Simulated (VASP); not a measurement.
The system is WSO, a slab with vacuum.

```
CELL_PARAMETERS angstrom
2.99207 0.00000 0.00000
-1.49603 2.59121 0.00000
0.00000 0.00000 30.21242
ATOMIC_POSITIONS crystal
W 0.33333 0.66667 0.30307
O 0.66667 0.33333 0.34127
S 0.66667 0.33333 0.24934
```

Base run:

* Program: VASP 6.6.1
* Functional: r2SCAN
* Potentials or basis: VASP PAW PBE potentials, release 64 (W_sv, O, S)
* Cutoff: 520 eV
* k mesh: 12 × 12 × 1
* Occupations: gaussian, width 0.01 eV
* Spin: no spin polarisation

Its results: band gap on the k mesh 1.66 eV (least direct gap 2.57 eV); largest force 0.204 eV/Å.

Problem. The run is repeated on the same cell with these changes: functional from r2SCAN to PBE; occupations from gaussian, width 0.01 eV to fermi-dirac, width 0.02 eV. What comes out?

Solution. Band gap on the k mesh 1.54 eV (least direct gap 2.37 eV); largest force 0.523 eV/Å.

Caveats: spin-orbit coupling is left out, which moves the levels of the heavy elements; the PAW data sets were made with another functional, which shifts forces and pressure a little (at least some runs).

A k mesh can miss the band edges.

Wall-clock times with 3 atoms in the input: PBE single point, 2.9 min; r2SCAN single point, 8.6 min. They ran on one MPI rank of Intel Xeon Platinum 8259CL (Skylake/Cascade Lake). Launch command: `mpirun -np 1 vasp_std > vasp.out`. Each time covers all that its run computed. The hosts were shared with other jobs.
